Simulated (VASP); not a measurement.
# In3PN2 (Cmmm) in VASP: relaxation of cell and atoms with PBE

Aim: the relaxation of cell and atoms of In3PN2 with PBE.

Everything below comes from runs of VASP 6.6.1. Logs are shortened: lines on timing, memory, paths and dates and some standing lists are left out, and cuts for length are marked.

### Step 1. The cell of the first run

The structure is orthorhombic, space group Cmmm (No. 65). Conventional cell: a = 4.412 Å, b = 12.855 Å, c = 3.935 Å, α = 90.00°, β = 90.00°, γ = 90.00°. Within 2.8 Å of In (site symmetry m2m) lie 3 N at 2.11 to 2.21 Å. In (site symmetry mmm) has 2 N at 2.12 Å within 2.8 Å. P (site symmetry mmm) has 8 In at 2.94 to 2.96 Å and 8 N at 3.64 Å and 2 P at 3.94 Å within 4.0 Å. N (site symmetry m2m) has 4 In at 2.11 to 2.21 Å within 2.8 Å.

The cell was generated, and may not be a known phase.

### Step 2. Relaxation of cell and atoms, PBE

INCAR reads:

```
SYSTEM = In3PN2
  PREC = Accurate
  ENCUT = 600
  EDIFF = 1E-7
  ISMEAR = 0
  SIGMA = 0.15
  LREAL = .False.
  LASPH = .True.
  NELM = 120
  ALGO = Normal
  ISIF = 3
  LWAVE = .False.
  LCHARG = .False.
  GGA = PE
  IBRION = 2
  NSW = 36
  EDIFFG = -0.08
  GGA_COMPAT = .False.
  NELMIN = 4
```

KPOINTS reads:

```
regular mesh
0
Gamma
  3 3 3
  0 0 0
```

POSCAR reads:

```
In3PN2
1.0
    2.2059516300     -6.4273358300      0.0000000000
    2.2059516300      6.4273358300      0.0000000000
    0.0000000000      0.0000000000      3.9351386600
In P N
3 1 2
Direct
    0.1702645300      0.8297354700      0.0000000000
    0.8297354700      0.1702645300      0.0000000000
    0.5000000000      0.5000000000      0.0000000000
    0.0000000000      0.0000000000      0.5000000000
    0.6652198600      0.3347801400      0.0000000000
    0.3347801400      0.6652198600      0.0000000000
```

Potentials or basis: VASP PAW PBE potentials, release 64 (In_d, P, N).

Started as:

```console
$ cat potpaw_PBE.64/In_d/POTCAR potpaw_PBE.64/P/POTCAR potpaw_PBE.64/N/POTCAR > POTCAR
$ mpirun -np 1 vasp_std > vasp.out
```

OUTCAR:

```text
SYSTEM = In3PN2
   PREC = Accurate
   ENCUT = 600
   EDIFF = 1E-7
   ISMEAR = 0
   LREAL = .False.
   LASPH = .True.
   NELM = 120
   ISIF = 3
   GGA = PE
   IBRION = 2
   NSW = 36
   EDIFFG = -0.08
   NELMIN = 4

 ion  position               nearest neighbor table
   1  0.170  0.830  0.000-   6 2.11   5 2.21   5 2.21   4 2.94   4 2.94   2 3.01   2 3.01   3 3.11
                             3 3.11
   2  0.830  0.170  0.000-   5 2.11   6 2.21   6 2.21   4 2.94   4 2.94   1 3.01   1 3.01   3 3.11
                             3 3.11
   3  0.500  0.500  0.000-   5 2.12   6 2.12   4 2.96   4 2.96   4 2.96   4 2.96   1 3.11   2 3.11
                             1 3.11   2 3.11
   4  0.000  0.000  0.500-   1 2.94   2 2.94   1 2.94   2 2.94   3 2.96   3 2.96   3 2.96   3 2.96

   5  0.665  0.335  0.000-   2 2.11   3 2.12   1 2.21   1 2.21
   6  0.335  0.665  0.000-   1 2.11   3 2.12   2 2.21   2 2.21

  LATTYP: Found a base centered orthorhombic cell.
 ALAT       =     4.4119032600
 B/A-ratio  =     2.9136340718
 C/A-ratio  =     0.8919367511

  Lattice vectors:

 A1 = (   2.2059516300,  -6.4273358300,   0.0000000000)
 A2 = (   2.2059516300,   6.4273358300,   0.0000000000)
 A3 = (   0.0000000000,   0.0000000000,   3.9351386600)

Analysis of symmetry for initial positions (statically):
=====================================================================
 Subroutine PRICEL returns:
 Original cell was already a primitive cell.

 Routine SETGRP: Setting up the symmetry group for a
 base centered orthorhombic supercell.

 Subroutine GETGRP returns: Found  8 space group operations
 (whereof  8 operations were pure point group operations)
 out of a pool of  8 trial point group operations.

The static configuration has the point symmetry D_2h.

Analysis of symmetry for dynamics (positions and initial velocities):
=====================================================================
 Subroutine PRICEL returns:
 Original cell was already a primitive cell.

 Routine SETGRP: Setting up the symmetry group for a
 base centered orthorhombic supercell.

 Subroutine GETGRP returns: Found  8 space group operations
 (whereof  8 operations were pure point group operations)
 out of a pool of  8 trial point group operations.

The dynamic configuration has the point symmetry D_2h.

 Subroutine INISYM returns: Found  8 space group operations
 (whereof  8 operations are pure point group operations),
 and found     1 'primitive' translations

----------------------------------------------------------------------------------------

                                     Primitive cell

  volume of cell :     111.5879

  direct lattice vectors                    reciprocal lattice vectors
     2.205951630 -6.427335830  0.000000000     0.226659548 -0.077792730  0.000000000
     2.205951630  6.427335830  0.000000000     0.226659548  0.077792730  0.000000000
     0.000000000  0.000000000  3.935138660     0.000000000  0.000000000  0.254120651

  length of vectors
     6.795356390  6.795356390  3.935138660     0.239637768  0.239637768  0.254120651

  position of ions in fractional coordinates (direct lattice)
     0.170264530  0.829735470  0.000000000
     0.829735470  0.170264530  0.000000000
     0.500000000  0.500000000  0.000000000
     0.000000000  0.000000000  0.500000000
     0.665219860  0.334780140  0.000000000
     0.334780140  0.665219860  0.000000000

  ion indices of the primitive-cell ions
   primitive index   ion index
                 1           1
                 2           2
                 3           3
                 4           4
                 5           5
                 6           6

----------------------------------------------------------------------------------------

 KPOINTS: regular mesh

Automatic generation of k-mesh.
 Grid dimensions read from file:
 generate k-points for:    3    3    3

 Generating k-lattice:

  Cartesian coordinates                     Fractional coordinates (reciprocal lattice)
     0.075553183 -0.025930910  0.000000000     0.333333333  0.000000000  0.000000000
     0.075553183  0.025930910  0.000000000     0.000000000  0.333333333  0.000000000
     0.000000000  0.000000000  0.084706884     0.000000000  0.000000000  0.333333333

  Length of vectors
     0.079879256  0.079879256  0.084706884

  Shift w.r.t. Gamma in fractional coordinates (k-lattice)
     0.000000000  0.000000000  0.000000000

 Subroutine IBZKPT returns following result:
 ===========================================

 Found      8 irreducible k-points:

 Following reciprocal coordinates:
            Coordinates               Weight
  0.000000  0.000000  0.000000      1.000000
  0.333333  0.000000  0.000000      4.000000
  0.333333  0.333333  0.000000      2.000000
 -0.333333  0.333333  0.000000      2.000000
  0.000000  0.000000  0.333333      2.000000
  0.333333  0.000000  0.333333      8.000000
  0.333333  0.333333  0.333333      4.000000
 -0.333333  0.333333  0.333333      4.000000
   k-points           NKPTS =      8   k-points in BZ     NKDIM =      8   number of bands    NBANDS=     32
   number of dos      NEDOS =    301   number of ions     NIONS =      6
   total plane-waves  NPLWV =  93312
   dimension x,y,z NGX =    54 NGY =   54 NGZ =   32
   dimension x,y,z NGXF=   108 NGYF=  108 NGZF=   64
   ions per type =               3   1   2
   NGX,Y,Z   is equivalent  to a cutoff of  13.21, 13.21, 13.52 a.u.
   NGXF,Y,Z  is equivalent  to a cutoff of  26.42, 26.42, 27.04 a.u.
 SYSTEM =  In3PN2
   PREC   = accura    normal or accurate (medium, high low for compatibility)
   ISTART =      0    job   : 0-new  1-cont  2-samecut
   ICHARG =      2    charge: 1-file 2-atom 10-const
   ISPIN  =      1    spin polarized calculation?
   LNONCOLLINEAR =      F non collinear calculations
   LSORBIT =      F    spin-orbit coupling
   LASPH  =      T    aspherical Exc in radial PAW
   ENCUT  =  600.0 eV  44.10 Ry    6.64 a.u.  13.57 13.57  7.86*2*pi/ulx,y,z
   NELM   =    120;   NELMIN=  4; NELMDL= -5     # of ELM steps
   EDIFF  = 0.1E-06   stopping-criterion for ELM
   LREAL  =      F    real-space projection
   EDIFFG = -.8E-01   stopping-criterion for IOM
   NSW    =     36    number of steps for IOM
   IBRION =      2    ionic relax: 0-MD 1-quasi-New 2-CG
   NFREE  =      1    steps in history (QN), initial steepest desc. (CG)
   ISIF   =      3    stress and relaxation
   ISYM   =      2    0-nonsym 1-usesym 2-fastsym
   POTIM  = 0.5000    time-step for ionic-motion
   TEBEG  =    0.0;   TEEND  =   0.0 temperature during run
   PSTRESS=    0.0 pullay stress
   NELECT =      54.0000    total number of electrons
   NUPDOWN=      -1.0000    fix difference up-down
   EMIN   =  10.00;   EMAX   =-10.00  energy-range for DOS
   EFERMI =   0.00;   METHOD = LEGACY
   ISMEAR =     0;   SIGMA  =   0.15  broadening in eV -4-tet -1-fermi 0-gaus
   EFERMI_NEDOS =   21; number of points for ismear=-14 and -15
   IALGO  =     38    algorithm
   IMIX   =      4    mixing-type and parameters
     AMIX     =   0.40;   BMIX     =  1.00
     AMIX_MAG =   1.60;   BMIX_MAG =  1.00
  volume/ion in A,a.u.               =      18.60       125.51
  Fermi-wavevector in a.u.,A,eV,Ry     =   1.285288  2.428842 22.476348  1.651965
  Thomas-Fermi vector in A             =   2.417431
   LORBIT       =      0    0 simple, 1 ext, 2 COOP (PROOUT), +10 PAW based schemes
   GGA     = PE    functional components
   LHFCALC =     F    Hartree Fock is set to
   AEXX    =    0.0000 exact exchange contribution
   IVDW    =     0    specifies the selected vdW correction
   LEPSILON=     F    determine dielectric tensor
   LRPA    =     F    only Hartree local field effects (RPA)
 conjugate gradient relaxation of ions
 non-spin polarized calculation
 Gauss-broadening in eV      SIGMA  =   0.15
  energy-cutoff  :      600.00
  volume of cell :      111.59
 maximum number of plane-waves:      3735
 NGX is ok and might be reduce to    54
   NGX = 27   NGY = 27   NGZ = 15

--------------------------------------- Ionic step        1  -------------------------------------------

 number of electron      54.0000003 magnetization

 Free energy of the ion-electron system (eV)
  ---------------------------------------------------
  ext. energy  EPLUGINS =         0.00000000
  ---------------------------------------------------
  free energy    TOTEN  =       -26.02290288 eV

  energy without entropy =      -25.99879730  energy(sigma->0) =      -26.01085009

------------------------ aborting loop because EDIFF is reached ----------------------------------------

  FORCE on cell =-STRESS in cart. coord.  units (eV):
  Direction    XX          YY          ZZ          XY          YZ          ZX
  --------------------------------------------------------------------------------------
  -------------------------------------------------------------------------------------
  Total        3.6757903      5.8077543     -1.4078473      0.0000000      0.0000000      0.0000000
  in kB       52.7769511     83.3876637    -20.2138532      0.0000000      0.0000000      0.0000000
  external PRESSURE =      38.6502539 kB  Pullay stress =       0.0000000 kB
[... 25 lines left out ...]
  energy  without entropy=      -25.9987973038  energy(sigma->0) =      -26.01085009

--------------------------------------- Ionic step        2  -------------------------------------------

 number of electron      53.9999997 magnetization

 E-fermi :   5.5738     XC(G=0):  -9.9307

 val. band max:        5.5726280584   @ k =   0.0000   0.0000   0.0000
 cond. band min:       5.6494003822   @ k =  -0.3333   0.3333   0.0000
 fundamental gap:      0.0767723238
 Fermi energy:         5.5738444621

 k-point     1 :       0.0000    0.0000    0.0000
  band No.  band energies     occupation
      1      -9.9418      2.00000
      2      -9.7207      2.00000
      3      -8.9189      2.00000
      4      -8.8991      2.00000
      5      -8.7143      2.00000
      6      -8.7052      2.00000
[... 466 lines left out ...]
  energy  without entropy=      -26.1452578578  energy(sigma->0) =      -26.15604170

--------------------------------------- Ionic step        7  -------------------------------------------

 number of electron      53.9999993 magnetization

 Free energy of the ion-electron system (eV)
  ---------------------------------------------------
  ext. energy  EPLUGINS =         0.00000000
  ---------------------------------------------------
  free energy    TOTEN  =       -26.16847734 eV

  energy without entropy =      -26.14635578  energy(sigma->0) =      -26.15741656

 E-fermi :   6.1470     XC(G=0): -10.1717

 val. band max:        6.1081999110   @ k =   0.0000   0.0000   0.0000
 cond. band min:       6.1765362905   @ k =  -0.3333   0.3333   0.0000
 fundamental gap:      0.0683363795
 Fermi energy:         6.1470462424

 k-point     1 :       0.0000    0.0000    0.0000
  band No.  band energies     occupation
      1      -9.6654      2.00000
      2      -9.4127      2.00000
      3      -8.4348      2.00000
      4      -8.4022      2.00000
      5      -8.1799      2.00000
      6      -8.1586      2.00000
[... 302 lines left out ...]
  FREE ENERGIE OF THE ION-ELECTRON SYSTEM (eV)
  ---------------------------------------------------
  free  energy   TOTEN  =       -26.1684773401 eV

  energy  without entropy=      -26.1463557770  energy(sigma->0) =      -26.15741656

 reached required accuracy - stopping structural energy minimisation
```

It took 11 min on 1 thread of Intel Xeon 8259CL, shared host; peak memory 0.32 GiB.

Results:

```yaml
Free_energy: -26.1685 eV
Relaxed_volume: 18.79 Å³/atom
Relaxed_cell: a = 6.966 Å, b = 6.966 Å, c = 3.841 Å, α = 90.00°, β = 90.00°, γ = 142.77°
Space_group_after_relaxing_to_0.1_Å: Cmmm (No. 65)
Energy_gained_by_relaxing: 24.3 meV/atom
Ionic_steps: 7
Pressure_after_relaxing: -0.2 GPa
Largest_force_after_relaxing: 0.073 eV/Å
Band_gap_on_the_k_mesh: zero (filled and empty bands touch)
```

Forces in eV/Å, atoms in the order of the input:
```
In   0.000 -0.073  0.000
In   0.000  0.073  0.000
In   0.000  0.000  0.000
P    0.000  0.000  0.000
N    0.000 -0.034  0.000
N    0.000  0.034  0.000
```

The path:
```csv
step,energy change (eV),largest force (eV/Å),pressure (GPa),volume (Å³)
1,0.0000,1.0413,3.87,111.59
2,-0.0393,0.2807,-4.47,118.89
3,-0.1271,0.2020,-1.17,115.36
4,-0.1271,0.2149,-1.10,115.28
5,-0.1420,0.0407,-0.29,113.60
6,-0.1439,0.0838,0.15,112.76
7,-0.1456,0.0730,-0.18,112.76
```

Final structure:
```cif
data_structure
_symmetry_space_group_name_H-M 'P 1'
_symmetry_Int_Tables_number 1
_cell_length_a 6.9662
_cell_length_b 6.9662
_cell_length_c 3.8407
_cell_angle_alpha 90.000
_cell_angle_beta 90.000
_cell_angle_gamma 142.772
_cell_volume 112.76
loop_
_atom_site_label
_atom_site_type_symbol
_atom_site_fract_x
_atom_site_fract_y
_atom_site_fract_z
_atom_site_occupancy
In1 In 0.16693 0.83307 0.00000 1
In2 In 0.83307 0.16693 0.00000 1
In3 In 0.50000 0.50000 0.00000 1
P1 P 0.00000 0.00000 0.50000 1
N1 N 0.66425 0.33575 0.00000 1
N2 N 0.33575 0.66425 0.00000 1
```

Caveat: the k points lie up to 0.55 Å⁻¹ apart in the final cell; semilocal functionals underestimate gaps, and a narrow one can read as zero; spin-orbit coupling is left out, which moves the levels of the heavy elements; the relaxation stopped at a loose force limit of 0.08 eV/Å, so its end isn't a converged minimum.

The gap in the log of VASP goes by the Fermi energy; the results here count the filled bands.